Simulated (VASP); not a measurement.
# Ge (a cell with a defect) in VASP: single point with PBEsol

Aim: the single point of Ge (a cell with a defect) with PBEsol.

All numbers are computed with VASP 6.6.1; they aren't measurements. Logs are shortened: lines on timing, memory, paths and dates and some standing lists are left out, and cuts for length are marked.

### 1 The cell of the first run

The cell holds a defect, 63 atoms: a = 11.351 Å, b = 11.351 Å, c = 11.351 Å, α = 90.00°, β = 90.00°, γ = 90.00°.

### 2 Single point, PBEsol

The input, INCAR:

```
SYSTEM = Ge
ALGO = Normal
EDIFF = 1E-6
ENCUT = 520
GGA = PS
ISIF = 2
ISMEAR = -1
ISYM = 0
LASPH = .TRUE.
LCHARG = .TRUE.
LELF = .TRUE.
LREAL = Auto
LUSENCCL = .FALSE.
LVHAR = .TRUE.
LWAVE = .FALSE.
NBANDS = 478
NELM = 100
PREC = Accurate
SIGMA = 0.05
```

The input, KPOINTS:

```
Automatic mesh
0
Gamma
  1 1 1
  0.25 0.25 0.25
```

The input, POSCAR:

```
Ge
1.0
   11.3511840000      0.0000000000      0.0000000000
    0.0000000000     11.3511840000      0.0000000000
    0.0000000000      0.0000000000     11.3511840000
Ge
63
Direct
    0.0004520000      0.0007820000      0.0007420000
    0.9987070000      0.9990410000      0.5024740000
    0.9986640000      0.5025370000      0.9989390000
    0.0003320000      0.4999950000      0.4999960000
    0.5021910000      0.9990910000      0.9989970000
    0.4996620000      0.0007040000      0.5000100000
    0.4996280000      0.5000180000      0.0006570000
    0.1252760000      0.1255920000      0.1255320000
    0.1261650000      0.1264890000      0.6242800000
    0.1261410000      0.6242920000      0.1264440000
    0.1248130000      0.6260160000      0.6259080000
    0.6239880000      0.1265210000      0.1265360000
    0.6257470000      0.1251220000      0.6259700000
    0.6256900000      0.6259960000      0.1250560000
    0.5860290000      0.5863480000      0.5863290000
    0.2522570000      0.2526180000      0.0025500000
    0.2559580000      0.2562750000      0.5055650000
    0.2503010000      0.7505400000      0.0002040000
    0.2541980000      0.7474260000      0.5008230000
    0.7502190000      0.2506190000      0.0001960000
    0.7470590000      0.2545100000      0.5007880000
    0.7496810000      0.7500060000      0.9970260000
    0.7382500000      0.7385010000      0.5065520000
    0.3765350000      0.3767450000      0.1295200000
    0.3918420000      0.3921460000      0.6115620000
    0.3736040000      0.8749940000      0.1264030000
    0.3772140000      0.8732920000      0.6264440000
    0.8746050000      0.3739510000      0.1264200000
    0.8730110000      0.3774470000      0.6264400000
    0.8737080000      0.8739710000      0.1238060000
    0.8699350000      0.8702500000      0.6213900000
    0.2522970000      0.0026270000      0.2525410000
    0.2503480000      0.0002210000      0.7504930000
    0.2559840000      0.5055790000      0.2562050000
    0.2541950000      0.5008880000      0.7473160000
    0.7502720000      0.0001950000      0.2505940000
    0.7497050000      0.9970400000      0.7499680000
    0.7470220000      0.5008430000      0.2544610000
    0.7382500000      0.5065890000      0.7384810000
    0.3765380000      0.1295600000      0.3767840000
    0.3735850000      0.1265130000      0.8749040000
    0.3917520000      0.6116650000      0.3920680000
    0.3771530000      0.6264840000      0.8732650000
    0.8746190000      0.1264820000      0.3739060000
    0.8736540000      0.1238400000      0.8739660000
    0.8730050000      0.6264140000      0.3774220000
    0.8699090000      0.6214750000      0.8701900000
    0.0022420000      0.2525760000      0.2525270000
    0.9999120000      0.2506080000      0.7505470000
    0.9999080000      0.7505680000      0.2506260000
    0.9967490000      0.7499820000      0.7499250000
    0.5053590000      0.2563700000      0.2563650000
    0.5005230000      0.2544650000      0.7473300000
    0.5005010000      0.7473830000      0.2544140000
    0.5062860000      0.7385450000      0.7385480000
    0.1292120000      0.3768390000      0.3767820000
    0.1261670000      0.3739480000      0.8748860000
    0.1261970000      0.8749690000      0.3738840000
    0.1235470000      0.8740050000      0.8739380000
    0.6111910000      0.3923360000      0.3923410000
    0.6261250000      0.3775240000      0.8732780000
    0.6261230000      0.8733030000      0.3774830000
    0.6211380000      0.8702840000      0.8702410000
```

Potentials or basis: VASP PAW PBE potentials, release 64 (Ge_d).

The run is started by

```sh
$ cat potpaw_PBE.64/Ge_d/POTCAR > POTCAR
$ mpirun -np 1 vasp_std > vasp.out
```

OUTCAR:

```text
SYSTEM = Ge
   EDIFF = 1E-6
   ENCUT = 520
   GGA = PS
   ISIF = 2
   ISMEAR = -1
   ISYM = 0
   LASPH = .TRUE.
   LREAL = Auto
   NELM = 100
   PREC = Accurate

 ion  position               nearest neighbor table
   1  0.000  0.001  0.001-   8 2.45  30 2.47  45 2.47  59 2.47
   2  0.999  0.999  0.502-  31 2.47   9 2.47  44 2.49  58 2.49
   3  0.999  0.503  0.999-  47 2.47  10 2.47  28 2.49  57 2.49
   4  0.000  0.500  0.500-  56 2.46  29 2.47  46 2.47  11 2.47
   5  0.502  0.999  0.999-  63 2.47  12 2.47  26 2.49  41 2.49
   6  0.500  0.001  0.500-  40 2.46  27 2.47  62 2.47  13 2.47
   7  0.500  0.500  0.001-  24 2.46  43 2.47  61 2.47  14 2.47
   8  0.125  0.126  0.126-   1 2.45  16 2.47  32 2.47  48 2.47
   9  0.126  0.126  0.624-  49 2.47  33 2.47   2 2.47  17 2.48
  10  0.126  0.624  0.126-  18 2.47  50 2.47   3 2.47  34 2.48
  11  0.125  0.626  0.626-  19 2.46  35 2.46  51 2.46   4 2.47
  12  0.624  0.127  0.127-  36 2.47  20 2.47   5 2.47  52 2.48
  13  0.626  0.125  0.626-  21 2.46  53 2.46  37 2.46   6 2.47
  14  0.626  0.626  0.125-  38 2.46  54 2.46  22 2.46   7 2.47
  15  0.586  0.586  0.586-  39 2.61  23 2.61  55 2.61
  16  0.252  0.253  0.003-  41 2.46  57 2.46  24 2.46   8 2.47
  17  0.256  0.256  0.506-  40 2.47  56 2.47   9 2.48  25 2.49
[... 40 lines left out ...]
  58  0.126  0.875  0.374-  50 2.45  32 2.46   2 2.49  19 2.51
  59  0.124  0.874  0.874-  51 2.46  33 2.47  18 2.47   1 2.47
  60  0.611  0.392  0.392-  52 2.49  21 2.52  38 2.52
  61  0.626  0.378  0.873-  53 2.46   7 2.47  39 2.47  20 2.48
  62  0.626  0.873  0.377-  54 2.46   6 2.47  23 2.47  36 2.48
  63  0.621  0.870  0.870-  37 2.46  22 2.46   5 2.47  55 2.48

IMPORTANT INFORMATION: All symmetrisations will be switched off!
NOSYMM: (Re-)initialisation of all symmetry stuff for point group C_1.

----------------------------------------------------------------------------------------

                                     Primitive cell

  volume of cell :    1462.5930

  direct lattice vectors                    reciprocal lattice vectors
    11.351184000  0.000000000  0.000000000     0.088096537  0.000000000  0.000000000
     0.000000000 11.351184000  0.000000000     0.000000000  0.088096537  0.000000000
     0.000000000  0.000000000 11.351184000     0.000000000  0.000000000  0.088096537

  length of vectors
    11.351184000 11.351184000 11.351184000     0.088096537  0.088096537  0.088096537

  position of ions in fractional coordinates (direct lattice)
     0.000452000  0.000782000  0.000742000
     0.998707000  0.999041000  0.502474000
     0.998664000  0.502537000  0.998939000
     0.000332000  0.499995000  0.499996000
     0.502191000  0.999091000  0.998997000
     0.499662000  0.000704000  0.500010000
[... 55 lines left out ...]
     0.626123000  0.873303000  0.377483000
     0.621138000  0.870284000  0.870241000
[... 125 lines left out ...]
   POTIM  = 0.5000    time-step for ionic-motion
   TEBEG  =    0.0;   TEEND  =   0.0 temperature during run
   PSTRESS=    0.0 pullay stress
   NELECT =     882.0000    total number of electrons
   NUPDOWN=      -1.0000    fix difference up-down
   EMIN   =  10.00;   EMAX   =-10.00  energy-range for DOS
   EFERMI =   0.00;   METHOD = LEGACY
   ISMEAR =    -1;   SIGMA  =   0.05  broadening in eV -4-tet -1-fermi 0-gaus
   EFERMI_NEDOS =   21; number of points for ismear=-14 and -15
   IALGO  =     38    algorithm
   IMIX   =      4    mixing-type and parameters
     AMIX     =   0.40;   BMIX     =  1.00
     AMIX_MAG =   1.60;   BMIX_MAG =  1.00
  volume/ion in A,a.u.               =      23.22       156.67
  Fermi-wavevector in a.u.,A,eV,Ry     =   1.383109  2.613698 26.027831  1.912992
  Thomas-Fermi vector in A             =   2.507738
   LORBIT       =      0    0 simple, 1 ext, 2 COOP (PROOUT), +10 PAW based schemes
   GGA     = PS    functional components
   LHFCALC =     F    Hartree Fock is set to
   AEXX    =    0.0000 exact exchange contribution
   IVDW    =     0    specifies the selected vdW correction
   LEPSILON=     F    determine dielectric tensor
   LRPA    =     F    only Hartree local field effects (RPA)
 non-spin polarized calculation
  energy-cutoff  :      520.00
  volume of cell :     1462.59
 maximum number of plane-waves:     39369
   NGX = 43   NGY = 43   NGZ = 43

 number of electron     881.9999375 magnetization

 Free energy of the ion-electron system (eV)
  ---------------------------------------------------
  ext. energy  EPLUGINS =         0.00000000
  ---------------------------------------------------
  free energy    TOTEN  =      -308.68454357 eV

  energy without entropy =     -308.67250116  energy(sigma->0) =     -308.67852236

 E-fermi :   4.3580     XC(G=0): -10.0334

 val. band max:        4.1054492802   @ k =   0.2500   0.2500   0.2500
 cond. band min:       4.5831060385   @ k =  -0.2500  -0.2500   0.2500
 fundamental gap:      0.4776567583
 Fermi energy:         4.3579925934

 k-point     1 :       0.2500    0.2500    0.2500
  band No.  band energies     occupation
      1     -20.2547      2.00000
      2     -20.2541      2.00000
      3     -20.2537      2.00000
      4     -20.2419      2.00000
      5     -20.2419      2.00000
      6     -20.2405      2.00000
[... 1813 lines left out ...]
    452       5.9837      0.00000
    453       6.0262      0.00000
 [bands above 453 left out]

------------------------ aborting loop because EDIFF is reached ----------------------------------------

  FORCE on cell =-STRESS in cart. coord.  units (eV):
  Direction    XX          YY          ZZ          XY          YZ          ZX
  --------------------------------------------------------------------------------------
  -------------------------------------------------------------------------------------
  Total      -11.9629502    -11.9609556    -11.9660737      0.6163456      0.6031318      0.6215411
  in kB      -13.1046489    -13.1024638    -13.1080704      0.6751673      0.6606924      0.6808586
  external PRESSURE =     -13.1050610 kB  Pullay stress =       0.0000000 kB

 VOLUME and BASIS-vectors are now :
 -----------------------------------------------------------------------------
  energy-cutoff  :      520.00
  volume of cell :     1462.59
      direct lattice vectors                 reciprocal lattice vectors
    11.351184000  0.000000000  0.000000000     0.088096537  0.000000000  0.000000000
     0.000000000 11.351184000  0.000000000     0.000000000  0.088096537  0.000000000
     0.000000000  0.000000000 11.351184000     0.000000000  0.000000000  0.088096537

 POSITION                                       TOTAL-FORCE (eV/Angst)
 -----------------------------------------------------------------------------------
      0.00513      0.00888      0.00842        -0.073335     -0.076160     -0.076827
     11.33651     11.34030      5.70367         0.007615      0.006240     -0.354697
     11.33602      5.70439     11.33914         0.008789     -0.355570      0.009178
      0.00377      5.67554      5.67555        -0.028805      0.039310      0.037482
      5.70046     11.34087     11.33980        -0.352931      0.007305      0.007236
      5.67176      0.00799      5.67571         0.045101     -0.032234      0.038315
[... 55 lines left out ...]
      7.10724      9.91302      4.28488         0.020137      0.031626     -0.034331
      7.05065      9.87875      9.87827         0.317900      0.018541      0.018629
 -----------------------------------------------------------------------------------
    total drift:                                0.001517      0.014531      0.013547

  FREE ENERGIE OF THE ION-ELECTRON SYSTEM (eV)
  ---------------------------------------------------
  free  energy   TOTEN  =      -308.6845435692 eV

  energy  without entropy=     -308.6725011557  energy(sigma->0) =     -308.67852236
```

It took 9.3 min on 1 × NVIDIA H100 80GB with 1 thread of AMD EPYC 7R13 (Zen 3), shared host; peak memory 2.9 GiB.

What came out:

| Quantity | Value |
| --- | --- |
| Free energy | -308.6845 eV |
| Pressure | -1.3 GPa |
| Largest force | 0.356 eV/Å |
| Band gap on the k mesh | 0.48 eV |

Forces in eV/Å, atoms in the order of the input:
```
Ge  -0.073 -0.076 -0.077
Ge   0.008  0.006 -0.355
Ge   0.009 -0.356  0.009
Ge  -0.029  0.039  0.037
Ge  -0.353  0.007  0.007
Ge   0.045 -0.032  0.038
Ge   0.043  0.039 -0.033
Ge   0.090  0.092  0.093
Ge  -0.007 -0.009  0.216
Ge  -0.008  0.216 -0.008
Ge   0.057 -0.004 -0.001
Ge   0.217 -0.010 -0.011
Ge  -0.007  0.057 -0.003
Ge  -0.006 -0.002  0.060
Ge   0.134  0.133  0.133
Ge  -0.101 -0.102 -0.034
Ge  -0.028 -0.025 -0.249
Ge  -0.035 -0.058 -0.041
Ge  -0.046 -0.022 -0.174
Ge  -0.064 -0.031 -0.040
Ge  -0.022 -0.043 -0.171
Ge  -0.083 -0.082 -0.024
Ge  -0.069 -0.065 -0.200
Ge   0.032  0.036  0.019
Ge   0.151  0.150  0.148
Ge   0.201  0.017  0.054
Ge  -0.033  0.034  0.021
Ge   0.020  0.199  0.055
Ge   0.032 -0.032  0.020
Ge   0.088  0.090  0.042
Ge   0.019  0.017  0.319
Ge  -0.101 -0.034 -0.101
Ge  -0.036 -0.039 -0.060
Ge  -0.030 -0.248 -0.026
Ge  -0.046 -0.174 -0.022
Ge  -0.065 -0.040 -0.031
Ge  -0.084 -0.024 -0.084
Ge  -0.022 -0.174 -0.043
Ge  -0.070 -0.200 -0.065
Ge   0.031  0.019  0.033
Ge   0.201  0.052  0.019
Ge   0.154  0.147  0.150
Ge  -0.032  0.019  0.035
Ge   0.020  0.054  0.198
Ge   0.091  0.042  0.091
Ge   0.031  0.022 -0.031
Ge   0.019  0.319  0.017
Ge  -0.031 -0.098 -0.099
Ge  -0.040 -0.033 -0.062
Ge  -0.037 -0.063 -0.035
Ge  -0.022 -0.080 -0.081
Ge  -0.248 -0.028 -0.027
Ge  -0.169 -0.041 -0.021
Ge  -0.169 -0.019 -0.043
Ge  -0.197 -0.066 -0.067
Ge   0.018  0.030  0.031
Ge   0.054  0.202  0.020
Ge   0.052  0.021  0.201
Ge   0.040  0.088  0.090
Ge   0.150  0.149  0.147
Ge   0.019 -0.035  0.031
Ge   0.020  0.032 -0.034
Ge   0.318  0.019  0.019
```

Levels at points of the mesh, in eV from the valence-band top:
```tsv
k point	band 438	band 439	band 440	band 441	band 442	band 443	band 444	band 445
(0.25, 0.25, 0.25)	-0.48	-0.27	0.00	0.00	0.57	0.57	0.87	1.37
```

Caveat: the PAW data sets were made with another functional, which shifts forces and pressure a little.
